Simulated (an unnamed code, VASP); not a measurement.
## TaNbSi in VASP and in the unnamed code

```
CELL_PARAMETERS angstrom
6.64351 0.00000 0.00000
-3.32176 5.75345 0.00000
0.00000 0.00000 3.67899
ATOMIC_POSITIONS crystal
Nb 0.58900 0.00000 0.50000
Nb 0.41100 0.41100 0.50000
Nb 0.00000 0.58900 0.50000
Ta 0.24200 0.00000 0.00000
Ta 0.75800 0.75800 0.00000
Ta 0.00000 0.24200 0.00000
Si 0.33330 0.66670 0.00000
Si 0.66670 0.33330 0.00000
Si 0.00000 0.00000 0.50000
```

Alike in both runs: task single point; functional PBE; k mesh 5 × 5 × 7; occupations gaussian, width 0.0183 eV; no spin polarisation.

|  | VASP | unnamed code |
| --- | --- | --- |
| version | VASP 6.6.1 | unnamed code |
| potentials or method | VASP PAW PBE potentials, release 64 (Nb_sv, Ta_pv, Si) | PAW plane waves |
| plane-wave cutoff (eV) | 500 | 420 |
| valence electrons in the cell | 84 | 90 |

The unnamed code gave:

```
pressure (GPa)                                                : 16.1
traceless stress, the component that is largest in VASP (GPa) : -8.04
rms of the force components (eV/Å)                            : 0.741
```

Problem. Estimate VASP's values.

Solution. Pressure (GPa): 16.1; traceless stress, the component that is largest in VASP (GPa): -8.04; rms of the force components (eV/Å): 0.748.

Atom by atom the forces differ by 0.007 eV/Å (rms over components). The functional is the same, so the differences come from potentials, cutoffs and numerics. VASP's potentials hold 84 valence electrons a cell and the unnamed code's 90, so a difference there can come from the potentials and not from the codes. The unnamed code's warnings: structure snapped to symmetry.

Spin-orbit coupling is off throughout.
